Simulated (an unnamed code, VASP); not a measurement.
## PtSeO: VASP beside the unnamed code

File POSCAR:

```
PtSeO
1.0
    3.4035301387      0.0000000000      0.0000000000
   -1.7017650694      2.9773167300      0.0000000000
    0.0000000000      0.0000000000     29.2963762120
Pt O Se
1 1 1
Direct
   -0.0003859503     -0.0007719007      0.3114960073
    0.3326415344      0.6652830688      0.3438266578
    0.6677444159      0.3354888319      0.2662930257
```

INCAR.step1

```
SYSTEM = PtSeO
PREC = Accurate
ENCUT = 520
ISMEAR = 0
SIGMA = 0.01
LREAL = .FALSE.
LASPH = .TRUE.
NELM = 100
LDIPOL = .TRUE.
IDIPOL = 3
DIPOL = 0.5 0.5 0.307
NBANDS = 18
GGA = PE
ALGO = Normal
EDIFF = 1E-4
LWAVE = .TRUE.
LCHARG = .FALSE.
```

Contents of INCAR.step2:

```
SYSTEM = PtSeO
PREC = Accurate
ENCUT = 520
EDIFF = 1E-7
ISMEAR = 0
SIGMA = 0.01
LREAL = .FALSE.
LASPH = .TRUE.
NELM = 100
ALGO = Normal
ISIF = 2
LWAVE = .FALSE.
LCHARG = .TRUE.
LDIPOL = .TRUE.
IDIPOL = 3
DIPOL = 0.5 0.5 0.307
METAGGA = R2SCAN
LMIXTAU = .TRUE.
LELF = .TRUE.
LVHAR = .TRUE.
LVACPOTAV = .TRUE.
NBANDS = 18
ISTART = 1
```

KPOINTS

```
Automatic mesh
0
G
  12 12 1
  0 0 0
```

Input for the unnamed code:

```yaml
crystal:
  lattice:
    - [3.4035301387, 0.0, 0.0]
    - [-1.7017650694, 2.97731673, 0.0]
    - [0.0, 0.0, 29.296376212]
  atoms:
    - { symbol: Pt, position: [-0.0003859503, -0.0007719007, 0.3114960073] }
    - { symbol: O, position: [0.3326415344, 0.6652830688, 0.3438266578] }
    - { symbol: Se, position: [0.6677444159, 0.3354888319, 0.2662930257] }
  periodic: [true, true, false]
kpoints:
  mp_grid: { grid: [12, 12, 1] }
  band_path:
    path:
      - [0.0, 0.0, 0.0]
      - [0.5, 0.0, 0.0]
      - [0.3333333333, 0.3333333333, 0.0]
      - [0.260417, -0.130208, 0.0]
    npoints: 1
hamiltonian:
  xc: r2scan
scf:
  occupations: { method: fixed }
  n_extra_bands: 4
output:
  forces: true
  stress: true
  eigenvalues: true
```

Change from the starting cell: uniaxial_x strain -1.0%.

Alike in both runs: task single point; functional r2SCAN; k mesh 12 × 12 × 1; no spin polarisation.

|  | VASP | unnamed code |
| --- | --- | --- |
| version | VASP 6.6.1 | unnamed code |
| potentials or method | VASP PAW PBE potentials, release 64 (Pt, O, Se) | plane waves, PAW |
| plane-wave cutoff (eV) | 520 | 500 |
| occupations | gaussian, width 0.01 eV | fixed |
| valence electrons in the cell | 22 | 40 |

|  | VASP | unnamed code | unnamed code less VASP |
| --- | --- | --- | --- |
| gap on the k mesh at the Fermi level (eV) | 0.97 | 0.99 | +0.021 |
| rms of the force components (eV/Å) | 0.021 | 0.001 | -0.0195 |

VASP's potentials were made for PBE, not for r2SCAN. Atom by atom the forces differ by 0.021 eV/Å (rms over components). VASP's potentials hold 22 valence electrons a cell and the unnamed code's 40, so a difference there can come from the potentials and not from the codes.

Spin-orbit coupling is off throughout.

Cost of the runs:

- unnamed code: 17 s of wall time on 4 threads of an AMD EPYC 7R43 (Zen 3), started by `dft run input.yaml --threads 4 --pin off --max-ram 5529MiB --backend cpu --events-out ev --progress --plain --runs-dir out`.

Each run was timed once on a host shared with other jobs, which can slow it. A run may also have computed things that aren't shown. The unnamed code was a development build. These times show the scale of the cost.
